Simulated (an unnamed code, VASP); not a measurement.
## One calculation of Cd, two programs

```
Cd
1.0
     3.20555    0.00000    0.00000
    -1.60278    2.77609    0.00000
     0.00000    0.00000    5.19300
Cd
2
Cartesian
  0.0000 1.8507 1.2982
  1.6028 0.9254 3.8947
```

Alike in both runs: task relaxation of cell and atoms; functional PBE; k mesh 15 × 15 × 8; occupations fermi-dirac, width 0.08 eV; no spin polarisation.

```csv
,VASP,unnamed code
version,VASP 6.6.1,unnamed code
potentials or method,"VASP PAW PBE potentials, release 64 (Cd)","PAW with the unnamed code's default frozen-core files, scalar-relativistic"
plane-wave cutoff (eV),600,420
valence electrons in the cell,24,40
```

The unnamed code gave:

```
relaxed volume (Å³/atom)                                                      : 22.65
relaxed length of the cell vector where the two differ most in proportion (Å) : 3.204
```

Problem. What did VASP give for the same quantities?

Solution. Relaxed volume (Å³/atom): 22.75; relaxed length of the cell vector where the two differ most in proportion (Å): 3.209.

VASP's potentials hold 24 valence electrons a cell and the unnamed code's 40, so a difference there can come from the potentials and not from the codes.

Run times:

|  | VASP | unnamed code |
| --- | --- | --- |
| wall time | not given | 47 s |
| run on | 1 core | 1 thread |
| processor | Intel Xeon Platinum 8259CL (Skylake/Cascade Lake) | Arm Neoverse V1 |
| launch command | `mpirun -np 1 vasp_std > vasp.out` | `dft run input.yaml --threads 1 --pin off --max-ram 2048MiB --backend cpu --events-out ev --progress --plain --runs-dir out` |

Each run was timed once on a shared host, so it is rough. The unnamed code's time covers its whole relaxation, of 9 steps. The unnamed code was a development build.
